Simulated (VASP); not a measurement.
# BaO: single point with PBE

The system is BaO.

```
Ba O
1.0
     0.00000    2.87533    2.87533
     2.87533    0.00000    2.87533
     2.87533    2.87533    0.00000
Ba O
1 1
Direct
  0.00000 0.00000 0.00000
  0.50000 0.50000 0.50000
```

```json
{
  "Program": "VASP 6.6.1",
  "Task": "single point",
  "Functional": "PBE",
  "Potentials or basis": "VASP PAW PBE potentials, release 64 (Ba_sv, O_h)",
  "Cutoff": "1340 eV",
  "k mesh": "6 × 6 × 6",
  "Occupations": "gaussian, width 0.1 eV",
  "Spin": "no spin polarisation",
  "Dipole correction": "no",
  "Further INCAR settings": "ALGO = Normal; EDIFF = 1e-06; NBANDS = 15"
}
```

```json
{"Pressure": "-4.2 GPa", "Band gap on the k mesh": "2.29 eV"}
```

Levels at points of the mesh, in eV from the valence-band top:
| k point | band 6 | band 7 | band 8 | band 9 | band 10 | band 11 |
| --- | --- | --- | --- | --- | --- | --- |
| (0.00, 0.00, 0.00) | -0.08 | -0.08 | -0.08 | 3.09 | 4.70 | 4.70 |
| (0.50, 0.00, 0.00) | -1.59 | -1.02 | -1.02 | 4.78 | 6.81 | 6.81 |
| (0.50, 0.50, 0.00) | -0.01 | -0.01 | 0.00 | 2.29 | 5.54 | 8.37 |

It took 49 s on 1 thread of Intel(R) Xeon(R) Platinum 8259CL CPU @ 2.50GHz (Skylake/Cascade Lake), with other jobs on the host, peak memory 0.37 GiB.

Caveat: the cell stands under tension; spin-orbit coupling is left out, which moves the levels of the heavy elements. A k mesh can miss the band edges.
